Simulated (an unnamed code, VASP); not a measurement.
VN2: VASP beside the unnamed code

INCAR

```
ALGO = Normal
EDIFF = 1E-6
EDIFFG = -0.01
ENCUT = 600
GGA = PE
IBRION = 2
ISIF = 3
ISMEAR = 0
LASPH = True
LCHARG = False
LREAL = False
LWAVE = False
NELM = 60
NSW = 80
PREC = Accurate
SIGMA = 0.1
```

The input KPOINTS:

```
k-points
0
Gamma
  12 12 12
```

The input POSCAR:

```
VN2
1.0
   -2.1507500000      2.1507500000      2.4913500000
    2.1507500000     -2.1507500000      2.4913500000
    2.1507500000      2.1507500000     -2.4913500000
V N
2 4
Direct
    0.2500000000      0.2500000000      0.0000000000
    0.7500000000      0.7500000000      0.0000000000
    0.1151000000      0.6151000000      0.7302000000
    0.6151000000      0.8849000000      0.5000000000
    0.8849000000      0.3849000000      0.2698000000
    0.3849000000      0.1151000000      0.5000000000
```

Input for the unnamed code:

```yaml
crystal:
  lattice:
    - [-2.15075, 2.15075, 2.49135]
    - [2.15075, -2.15075, 2.49135]
    - [2.15075, 2.15075, -2.49135]
  atoms:
    - { symbol: V, position: [0.25, 0.25, 0.0] }
    - { symbol: V, position: [0.75, 0.75, 0.0] }
    - { symbol: "N", position: [0.1151, 0.6151, 0.7302] }
    - { symbol: "N", position: [0.6151, 0.8849, 0.5] }
    - { symbol: "N", position: [0.8849, 0.3849, 0.2698] }
    - { symbol: "N", position: [0.3849, 0.1151, 0.5] }
basis:
  ecutwfc: 420
kpoints:
  mp_grid: { grid: [12, 12, 12] }
hamiltonian:
  xc: pbe
scf:
  occupations: { method: gaussian, width: 0.1 }
output:
  forces: true
  stress: true
  eigenvalues: true
  write_density: true
  write_potential: true
  elf: true
  volumetric_format: npy
relax:
  adjacent_minimum: "off"
  f_tol: 0.01
  max_steps: 60
  cell: { stress_tol: 0.05 }
```

Alike in both runs: task relaxation of cell and atoms; functional PBE; k mesh 12 × 12 × 12; occupations gaussian, width 0.1 eV; no spin polarisation.

|  | VASP | unnamed code |
| --- | --- | --- |
| version | VASP 6.6.1 | unnamed code |
| potentials or method | VASP PAW PBE potentials, release 64 (V_sv, N) | scalar-relativistic, plane waves, PAW |
| plane-wave cutoff (eV) | 600 | 420 |
| valence electrons in the cell | 46 | 46 |

The unnamed code gave:

| Item | Value |
| --- | --- |
| gap on the k mesh at the Fermi level, each at its own relaxed structure (eV) | none |
| relaxed volume (Å³/atom) | 7.68 |
| relaxed length of the cell vector where the two differ most in proportion (Å) | 3.930 |

Question: Which values does VASP return?

Answer: gap on the k mesh at the Fermi level, each at its own relaxed structure (eV): none; relaxed volume (Å³/atom): 7.69; relaxed length of the cell vector where the two differ most in proportion (Å): 3.931.

A gap of «none» marks a metal or a gap that the smearing closes.

How long it took:

|  | VASP | unnamed code |
| --- | --- | --- |
| wall time | not given | 83 s |
| run on | 1 core | 1 thread |
| processor | Intel Xeon 6975P-C (Granite Rapids) | Intel Xeon at 2.7 GHz |
| launch command | `mpirun -np 1 vasp_std > vasp.out` | `dft run input.yaml --threads 1 --pin off --max-ram 2560MiB --backend cpu --events-out ev --progress --plain --runs-dir out` |

Each run was timed once on a shared host, so it is rough. The unnamed code's time covers its whole relaxation, of 8 steps. The unnamed code was a development build.
